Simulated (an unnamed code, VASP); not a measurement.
## Ge: VASP beside the unnamed code

```
CELL_PARAMETERS angstrom
-1.53670 -1.56365 1.84589
4.85566 -1.62138 2.00692
-1.59443 4.76986 1.86406
ATOMIC_POSITIONS crystal
Ge 0.45450 0.24044 0.24625
Ge 0.99370 0.74229 0.25336
Ge 0.01150 0.26236 0.77564
Ge 0.54030 0.75492 0.72474
```

Change from the starting cell: cell x4, atoms moved at random (sigma 0.1 Å) and cell strained at random (1.5 %), then relaxed without symmetry.

Alike in both runs: task relaxation of cell and atoms; functional PBE; k mesh 8 × 4 × 4; occupations gaussian, width 0.2 eV; no spin polarisation.

|  | VASP | unnamed code |
| --- | --- | --- |
| version | VASP 6.6.1 | unnamed code |
| potentials or method | VASP PAW PBE potentials, release 64 (Ge_d) | scalar-relativistic, plane waves, PAW |
| plane-wave cutoff (eV) | 620 | 420 |
| valence electrons in the cell | 56 | 56 |

The unnamed code gave:

* gap on the k mesh at the Fermi level, each at its own relaxed structure (eV): none
* relaxed volume (Å³/atom): 19.29
* relaxed length of the cell vector where the two differ most in proportion (Å): 5.801

**Question.** Estimate VASP's values.

**Answer.** gap on the k mesh at the Fermi level, each at its own relaxed structure (eV): none; relaxed volume (Å³/atom): 19.44; relaxed length of the cell vector where the two differ most in proportion (Å): 5.821.

A gap of «none» marks a metal or a gap that the smearing closes.

Run times:

- unnamed code: 5.8 min of wall time on 1 thread of an Intel Xeon Platinum 8259CL (Skylake/Cascade Lake), started by `dft run input.yaml --threads 1 --pin off --max-ram 2560MiB --backend cpu --events-out ev --progress --plain --runs-dir out`.

Each time is that of a single run on a host shared with other jobs, which can slow it. The unnamed code's time covers its whole relaxation, of 24 steps. The unnamed code was a development build. These times show the scale of the cost.
